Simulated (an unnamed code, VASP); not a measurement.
# One calculation of Ba3Lu2H2O5, two programs

The input INCAR:

```
SYSTEM = Ba3Lu2H2O5
ALGO = Normal ; EDIFF = 1E-6
ENCUT = 520 ; GGA = PE
ISIF = 2 ; ISMEAR = 0
LASPH = .TRUE. ; LCHARG = .TRUE.
LELF = .TRUE. ; LREAL = .FALSE.
LVHAR = .TRUE. ; LWAVE = .FALSE.
NBANDS = 68 ; NELM = 60
PREC = Accurate ; SIGMA = 0.1
```

File KPOINTS:

```
k-points
0
G
  6 6 6
  0 0 0
```

The input POSCAR:

```
Ba3Lu2H2O5
1.0
   -2.1645500000      2.1645500000     11.2985000000
    2.1645500000     -2.1645500000     11.2985000000
    2.1645500000      2.1645500000    -11.2985000000
Lu Ba O H
2 3 5 2
Direct
    0.9075600000      0.9075600000      0.0000000000
    0.0924400000      0.0924400000      0.0000000000
    0.3258300000      0.3258300000      0.0000000000
    0.6741700000      0.6741700000      0.0000000000
    0.5000000000      0.5000000000      0.0000000000
    0.8956000000      0.3956000000      0.5000000000
    0.1044000000      0.6044000000      0.5000000000
    0.3956000000      0.8956000000      0.5000000000
    0.6044000000      0.1044000000      0.5000000000
    0.0000000000      0.0000000000      0.0000000000
    0.7994000000      0.7994000000      0.0000000000
    0.2006000000      0.2006000000      0.0000000000
```

Input for the unnamed code:

```yaml
crystal:
  lattice:
    - [-2.16455, 2.16455, 11.2985]
    - [2.16455, -2.16455, 11.2985]
    - [2.16455, 2.16455, -11.2985]
  atoms:
    - { symbol: Lu, position: [0.90756, 0.90756, 0.0] }
    - { symbol: Lu, position: [0.09244, 0.09244, 0.0] }
    - { symbol: Ba, position: [0.32583, 0.32583, 0.0] }
    - { symbol: Ba, position: [0.67417, 0.67417, 0.0] }
    - { symbol: Ba, position: [0.5, 0.5, 0.0] }
    - { symbol: O, position: [0.8956, 0.3956, 0.5] }
    - { symbol: O, position: [0.1044, 0.6044, 0.5] }
    - { symbol: O, position: [0.3956, 0.8956, 0.5] }
    - { symbol: O, position: [0.6044, 0.1044, 0.5] }
    - { symbol: O, position: [0.0, 0.0, 0.0] }
    - { symbol: H, position: [0.7994, 0.7994, 0.0] }
    - { symbol: H, position: [0.2006, 0.2006, 0.0] }
basis:
  ecutwfc: 420
kpoints:
  mp_grid: { grid: [6, 6, 6] }
hamiltonian:
  xc: pbe
scf:
  occupations: { method: gaussian, width: 0.1 }
output:
  forces: true
  stress: true
  eigenvalues: true
```

Alike in both runs: task single point; functional PBE; k mesh 6 × 6 × 6; occupations gaussian, width 0.1 eV; no spin polarisation.

```csv
,VASP,unnamed code
version,VASP 6.6.1,unnamed code
potentials or method,"VASP PAW PBE potentials, release 64 (Lu, Ba_sv, O, H)","scalar-relativistic, plane waves, PAW"
plane-wave cutoff (eV),520,420
valence electrons in the cell,112,112
```

|  | VASP | unnamed code | unnamed code less VASP |
| --- | --- | --- | --- |
| gap on the k mesh at the Fermi level (eV) | 3.48 | 3.55 | +0.063 |
| least direct gap on the mesh (eV) | 3.66 | 3.73 | +0.071 |
| pressure (GPa) | 3.0 | 1.8 | -1.23 |
| traceless stress, the component that is largest in VASP (GPa) | 0.20 | 0.26 | +0.057 |
| rms of the force components (eV/Å) | 0.128 | 0.087 | -0.0414 |

Atom by atom the forces differ by 0.062 eV/Å (rms over components).

Spin-orbit coupling is off throughout.

Cost of the runs:

|  | unnamed code | VASP |
| --- | --- | --- |
| wall time | 11 s | not given |
| run on | 4 threads | 1 core |
| processor | Intel Xeon Platinum 8488C (Sapphire Rapids) | Intel Xeon Platinum 8375C (Ice Lake) |
| launch command | `dft run input.yaml --threads 4 --pin off --max-ram 10240MiB --backend cpu --events-out ev --progress --plain --runs-dir out` | `mpirun -np 1 vasp_std > vasp.out` |

Each time is that of a single run on a host shared with other jobs, which can slow it. A run may also have computed things that aren't shown. The unnamed code was a development build.
